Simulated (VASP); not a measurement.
# AlCo (Pm-3m) in VASP: single point with PBE

Aim: the single point of AlCo with PBE.

Everything below comes from runs of VASP 6.6.1. Logs are shortened: lines on timing, memory, paths and dates and some standing lists are left out, and cuts for length are marked.

## Step 1: The cell of the first run

It takes space group Pm-3m (No. 221, cubic). The conventional cell has a = 2.819 Å, b = 2.819 Å, c = 2.819 Å, α = 90.00°, β = 90.00°, γ = 90.00°. Al (site symmetry m-3m) has 8 Co at 2.44 Å and 6 Al at 2.82 Å within 3.2 Å. Co (site symmetry m-3m) has 8 Al at 2.44 Å and 6 Co at 2.82 Å within 3.2 Å.

## Step 2: Single point, PBE, collinear spin, ferromagnetic start

Contents of POSCAR:

```
AlCo
1.0
    2.8194032100      0.0000000000      0.0000000000
    0.0000000000      2.8194032100      0.0000000000
    0.0000000000      0.0000000000      2.8194032100
Al Co
1 1
Direct
    0.0000000000      0.0000000000      0.0000000000
    0.5000000000      0.5000000000      0.5000000000
```

Contents of INCAR.step1:

```
  PREC = Accurate
  ENCUT = 520
  EDIFF = 1E-6
  ISMEAR = -1
  SIGMA = 0.05
  LREAL = False
  LASPH = True
  NELM = 200
  ALGO = Normal
  ISIF = 2
  LWAVE = False
  LCHARG = True
  ISPIN = 2
  MAGMOM = 0 3.2
  LMAXMIX = 4
  GGA = PE
  NBANDS = 17
  GGA_COMPAT = False
  NEDOS = 2001
  LORBIT = 11
```

Contents of KPOINTS.step1:

```
Automatic mesh
0
Gamma
  11 11 11
```

Contents of INCAR.step2:

```
  PREC = Accurate
  ENCUT = 520
  EDIFF = 1E-6
  ISMEAR = -5
  SIGMA = 0.05
  LREAL = False
  LASPH = True
  NELM = 200
  ALGO = Normal
  ISIF = 2
  LWAVE = False
  LCHARG = False
  ISPIN = 2
  MAGMOM = 0 3.2
  LORBIT = 10
  LMAXMIX = 4
  GGA = PE
  NBANDS = 17
  NEDOS = 1001
  ICHARG = 11
  GGA_COMPAT = False
```

Contents of KPOINTS.step2:

```
Automatic mesh
0
Gamma
  17 17 17
```

Potentials or basis: VASP PAW PBE potentials, release 64 (Al, Co).

Launch:

```
cat potpaw_PBE.64/Al/POTCAR potpaw_PBE.64/Co/POTCAR > POTCAR
cp INCAR.step1 INCAR
cp KPOINTS.step1 KPOINTS
mpirun -np 1 vasp_std > vasp.out
cp INCAR.step2 INCAR
cp KPOINTS.step2 KPOINTS
mpirun -np 1 vasp_std > vasp.out
```

OUTCAR:

```text
PREC = Accurate
   ENCUT = 520
   EDIFF = 1E-6
   ISMEAR = -5
   LREAL = False
   LASPH = True
   NELM = 200
   ISIF = 2
   ISPIN = 2
   LORBIT = 10
   GGA = PE
   ICHARG = 11

 ion  position               nearest neighbor table
   1  0.000  0.000  0.000-   2 2.44   2 2.44   2 2.44   2 2.44   2 2.44   2 2.44   2 2.44   2 2.44

   2  0.500  0.500  0.500-   1 2.44   1 2.44   1 2.44   1 2.44   1 2.44   1 2.44   1 2.44   1 2.44

  LATTYP: Found a simple cubic cell.
 ALAT       =     2.8194032100

  Lattice vectors:

 A1 = (   2.8194032100,   0.0000000000,   0.0000000000)
 A2 = (   0.0000000000,   2.8194032100,   0.0000000000)
 A3 = (   0.0000000000,   0.0000000000,   2.8194032100)

Analysis of symmetry for initial positions (statically):
=====================================================================
 Subroutine PRICEL returns:
 Original cell was already a primitive cell.

 Routine SETGRP: Setting up the symmetry group for a
 simple cubic supercell.

 Subroutine GETGRP returns: Found 48 space group operations
 (whereof 48 operations were pure point group operations)
 out of a pool of 48 trial point group operations.

The static configuration has the point symmetry O_h .

Analysis of symmetry for dynamics (positions and initial velocities):
=====================================================================
 Subroutine PRICEL returns:
 Original cell was already a primitive cell.

 Routine SETGRP: Setting up the symmetry group for a
 simple cubic supercell.

 Subroutine GETGRP returns: Found 48 space group operations
 (whereof 48 operations were pure point group operations)
 out of a pool of 48 trial point group operations.

The dynamic configuration has the point symmetry O_h .

Analysis of structural, dynamic, and magnetic symmetry:
=====================================================================
 Subroutine PRICEL returns:
 Original cell was already a primitive cell.

 Routine SETGRP: Setting up the symmetry group for a
 simple cubic supercell.

 Subroutine GETGRP returns: Found 48 space group operations
 (whereof 48 operations were pure point group operations)
 out of a pool of 48 trial point group operations.

The overall configuration has the point symmetry O_h .

 Subroutine INISYM returns: Found 48 space group operations
 (whereof 48 operations are pure point group operations),
 and found     1 'primitive' translations

----------------------------------------------------------------------------------------

                                     Primitive cell

  volume of cell :      22.4115

  direct lattice vectors                    reciprocal lattice vectors
     2.819403210  0.000000000  0.000000000     0.354684990  0.000000000  0.000000000
     0.000000000  2.819403210  0.000000000     0.000000000  0.354684990  0.000000000
     0.000000000  0.000000000  2.819403210     0.000000000  0.000000000  0.354684990

  length of vectors
     2.819403210  2.819403210  2.819403210     0.354684990  0.354684990  0.354684990

  position of ions in fractional coordinates (direct lattice)
     0.000000000  0.000000000  0.000000000
     0.500000000  0.500000000  0.500000000

  ion indices of the primitive-cell ions
   primitive index   ion index
                 1           1
                 2           2

----------------------------------------------------------------------------------------

 KPOINTS: Automatic mesh

Automatic generation of k-mesh.
 Grid dimensions read from file:
 generate k-points for:   17   17   17

 Generating k-lattice:

  Cartesian coordinates                     Fractional coordinates (reciprocal lattice)
     0.020863823  0.000000000  0.000000000     0.058823529  0.000000000  0.000000000
     0.000000000  0.020863823  0.000000000     0.000000000  0.058823529  0.000000000
     0.000000000  0.000000000  0.020863823     0.000000000  0.000000000  0.058823529

  Length of vectors
     0.020863823  0.020863823  0.020863823

  Shift w.r.t. Gamma in fractional coordinates (k-lattice)
     0.000000000  0.000000000  0.000000000

 TETIRR: Found   2433 inequivalent tetrahedra from    29478

 Subroutine IBZKPT returns following result:
 ===========================================

 Found    165 irreducible k-points:

 Following reciprocal coordinates:
            Coordinates               Weight
  0.000000  0.000000  0.000000      1.000000
  0.058824  0.000000  0.000000      6.000000
  0.117647  0.000000  0.000000      6.000000
  0.176471  0.000000  0.000000      6.000000
  0.235294  0.000000  0.000000      6.000000
  0.294118  0.000000  0.000000      6.000000
[... 16 lines left out ...]
  0.411765  0.117647  0.000000     24.000000
  0.470588  0.117647  0.000000     24.000000
 [... further k-points ...]
   k-points           NKPTS =    165   k-points in BZ     NKDIM =    165   number of bands    NBANDS=     17
   number of dos      NEDOS =   1001   number of ions     NIONS =      2
   total plane-waves  NPLWV =  13824
   dimension x,y,z NGX =    24 NGY =   24 NGZ =   24
   dimension x,y,z NGXF=    48 NGYF=   48 NGZF=   48
   ions per type =               1   1
   NGX,Y,Z   is equivalent  to a cutoff of  14.15, 14.15, 14.15 a.u.
   NGXF,Y,Z  is equivalent  to a cutoff of  28.30, 28.30, 28.30 a.u.
 SYSTEM =  unknown system
   PREC   = accura    normal or accurate (medium, high low for compatibility)
   ISTART =      0    job   : 0-new  1-cont  2-samecut
   ICHARG =     11    charge: 1-file 2-atom 10-const
   ISPIN  =      2    spin polarized calculation?
   LNONCOLLINEAR =      F non collinear calculations
   LSORBIT =      F    spin-orbit coupling
   LASPH  =      T    aspherical Exc in radial PAW
   ENCUT  =  520.0 eV  38.22 Ry    6.18 a.u.   5.24  5.24  5.24*2*pi/ulx,y,z
   NELM   =    200;   NELMIN=  2; NELMDL=  0     # of ELM steps
   EDIFF  = 0.1E-05   stopping-criterion for ELM
   LREAL  =      F    real-space projection
   EDIFFG = 0.1E-04   stopping-criterion for IOM
   NSW    =      0    number of steps for IOM
   IBRION =     -1    ionic relax: 0-MD 1-quasi-New 2-CG
   NFREE  =      0    steps in history (QN), initial steepest desc. (CG)
   ISIF   =      2    stress and relaxation
   ISYM   =      2    0-nonsym 1-usesym 2-fastsym
   POTIM  = 0.5000    time-step for ionic-motion
   TEBEG  =    0.0;   TEEND  =   0.0 temperature during run
   PSTRESS=    0.0 pullay stress
   NELECT =      12.0000    total number of electrons
   NUPDOWN=      -1.0000    fix difference up-down
   EMIN   =  10.00;   EMAX   =-10.00  energy-range for DOS
   EFERMI =   0.00;   METHOD = LEGACY
   ISMEAR =    -5;   SIGMA  =   0.05  broadening in eV -4-tet -1-fermi 0-gaus
   EFERMI_NEDOS =   21; number of points for ismear=-14 and -15
   IALGO  =     38    algorithm
   IMIX   =      4    mixing-type and parameters
     AMIX     =   0.40;   BMIX     =  1.00
     AMIX_MAG =   1.60;   BMIX_MAG =  1.00
  volume/ion in A,a.u.               =      11.21        75.62
  Fermi-wavevector in a.u.,A,eV,Ry     =   1.329366  2.512138 24.044423  1.767215
  Thomas-Fermi vector in A             =   2.458534
   LORBIT       =     10    0 simple, 1 ext, 2 COOP (PROOUT), +10 PAW based schemes
   GGA     = PE    functional components
   LHFCALC =     F    Hartree Fock is set to
   AEXX    =    0.0000 exact exchange contribution
   IVDW    =     0    specifies the selected vdW correction
   LEPSILON=     F    determine dielectric tensor
   LRPA    =     F    only Hartree local field effects (RPA)
 spin polarized calculation
 Fermi weights with tetrahedron method with Bloechl corrections
  energy-cutoff  :      520.00
  volume of cell :       22.41
 maximum number of plane-waves:       624
 NGX is ok and might be reduce to    24

 number of electron      11.9999996 magnetization       0.0004154

 Free energy of the ion-electron system (eV)
  ---------------------------------------------------
  ext. energy  EPLUGINS =         0.00000000
  ---------------------------------------------------
  free energy    TOTEN  =       -11.97362331 eV

  energy without entropy =      -11.97362331  energy(sigma->0) =      -11.97362331

 E-fermi :  11.0404     XC(G=0): -12.4236

 val. band max:       10.9924399288   @ k =   0.4706   0.4118   0.1176
 cond. band min:      11.0280629954   @ k =   0.4706   0.3529   0.0000
 fundamental gap:      0.0356230666
 Fermi energy:        11.0404364430

 spin component 1

 k-point     1 :       0.0000    0.0000    0.0000
  band No.  band energies     occupation
      1      -0.2805      1.00000
      2       7.9066      1.00000
      3       7.9066      1.00000
      4      10.1324      1.00000
      5      10.1324      1.00000
      6      10.1324      1.00000
[... 9 lines left out ...]
     16      34.9901      0.00000
     17      34.9901      0.00000

 k-point     2 :       0.0588    0.0000    0.0000
  band No.  band energies     occupation
      1      -0.2133      1.00000
      2       7.9012      1.00000
      3       7.9258      1.00000
      4      10.0952      1.00000
      5      10.0952      1.00000
      6      10.1364      1.00000
[... 9 lines left out ...]
     16      34.0563      0.00000
     17      35.5929      0.00000

 k-point     3 :       0.1176    0.0000    0.0000
  band No.  band energies     occupation
      1      -0.0125      1.00000
      2       7.8725      1.00000
      3       7.9813      1.00000
      4       9.9919      1.00000
      5       9.9919      1.00000
      6      10.1476      1.00000
[... 392 lines left out ...]
 k-point    23 :       0.4118    0.1176    0.0000
  band No.  band energies     occupation
      1       3.0669      1.00000
      2       5.7443      1.00000
      3       8.5184      1.00000
      4       9.1808      1.00000
      5       9.3063      1.00000
      6      10.1207      1.00000
[... 9 lines left out ...]
     16      31.7514      0.00000
     17      35.1849      0.00000

 k-point    24 :       0.4706    0.1176    0.0000
  band No.  band energies     occupation
      1       3.9147      1.00000
      2       4.8479      1.00000
      3       8.5810      1.00000
      4       9.1314      1.00000
      5       9.2557      1.00000
      6      10.1294      1.00000
[... 9 lines left out ...]
     16      31.8324      0.00000
     17      35.9769      0.00000

 [... further k-points ...]

 spin component 2

 k-point     1 :       0.0000    0.0000    0.0000
  band No.  band energies     occupation
      1      -0.2806      1.00000
      2       7.9072      1.00000
      3       7.9072      1.00000
      4      10.1328      1.00000
      5      10.1328      1.00000
      6      10.1328      1.00000
[... 9 lines left out ...]
     16      34.9900      0.00000
     17      34.9900      0.00000

 k-point     2 :       0.0588    0.0000    0.0000
  band No.  band energies     occupation
      1      -0.2134      1.00000
      2       7.9019      1.00000
      3       7.9264      1.00000
      4      10.0955      1.00000
      5      10.0955      1.00000
      6      10.1367      1.00000
[... 9 lines left out ...]
     16      34.0562      0.00000
     17      35.5910      0.00000

 k-point     3 :       0.1176    0.0000    0.0000
  band No.  band energies     occupation
      1      -0.0126      1.00000
      2       7.8731      1.00000
      3       7.9820      1.00000
      4       9.9922      1.00000
      5       9.9922      1.00000
      6      10.1479      1.00000
[... 392 lines left out ...]
 k-point    23 :       0.4118    0.1176    0.0000
  band No.  band energies     occupation
      1       3.0668      1.00000
      2       5.7443      1.00000
      3       8.5191      1.00000
      4       9.1811      1.00000
      5       9.3066      1.00000
      6      10.1210      1.00000
[... 9 lines left out ...]
     16      31.7513      0.00000
     17      35.1849      0.00000

 k-point    24 :       0.4706    0.1176    0.0000
  band No.  band energies     occupation
      1       3.9147      1.00000
      2       4.8479      1.00000
      3       8.5817      1.00000
      4       9.1317      1.00000
      5       9.2559      1.00000
      6      10.1297      1.00000
[... 9 lines left out ...]
     16      31.8323      0.00000
     17      35.9769      0.00000

 [... further k-points ...]

------------------------ aborting loop because EDIFF is reached ----------------------------------------

  FORCE on cell =-STRESS in cart. coord.  units (eV):
  Direction    XX          YY          ZZ          XY          YZ          ZX
  --------------------------------------------------------------------------------------
  -------------------------------------------------------------------------------------
  Total        0.7417163      0.7417163      0.7417163      0.0000000     -0.0000000      0.0000000
  in kB       53.0245317     53.0245317     53.0245317      0.0000000     -0.0000000      0.0000000
  external PRESSURE =      53.0245317 kB  Pullay stress =       0.0000000 kB

 VOLUME and BASIS-vectors are now :
 -----------------------------------------------------------------------------
  energy-cutoff  :      520.00
  volume of cell :       22.41
      direct lattice vectors                 reciprocal lattice vectors
     2.819403210  0.000000000  0.000000000     0.354684990  0.000000000  0.000000000
     0.000000000  2.819403210  0.000000000     0.000000000  0.354684990  0.000000000
     0.000000000  0.000000000  2.819403210     0.000000000  0.000000000  0.354684990

 POSITION                                       TOTAL-FORCE (eV/Angst)
 -----------------------------------------------------------------------------------
      0.00000      0.00000      0.00000         0.000000      0.000000      0.000000
      1.40970      1.40970      1.40970         0.000000      0.000000      0.000000
 -----------------------------------------------------------------------------------
    total drift:                                0.000000     -0.000000     -0.000000

  FREE ENERGIE OF THE ION-ELECTRON SYSTEM (eV)
  ---------------------------------------------------
  free  energy   TOTEN  =       -11.9736233140 eV

  energy  without entropy=      -11.9736233140  energy(sigma->0) =      -11.97362331

 total charge

# of ion       s       p       d       tot
------------------------------------------
    1        0.399   0.443   0.000   0.842
    2        0.446   0.536   7.529   8.511
--------------------------------------------------
tot          0.845   0.979   7.529   9.353

 magnetization (x)

# of ion       s       p       d       tot
------------------------------------------
    1       -0.000  -0.000   0.000  -0.000
    2       -0.000  -0.000   0.000   0.000
--------------------------------------------------
tot         -0.000  -0.000   0.000   0.000
```

Wall time 1.8 min (1 thread of Intel Xeon (Emerald Rapids), shared host); peak memory 0.22 GiB.

What came out:

```
Net moment                                            : 0.00 μB per cell
Valence electrons inside the program's atomic spheres : Al 0.84; Co 8.51
```

Caveat: the moments typed at the start vanished in this run.
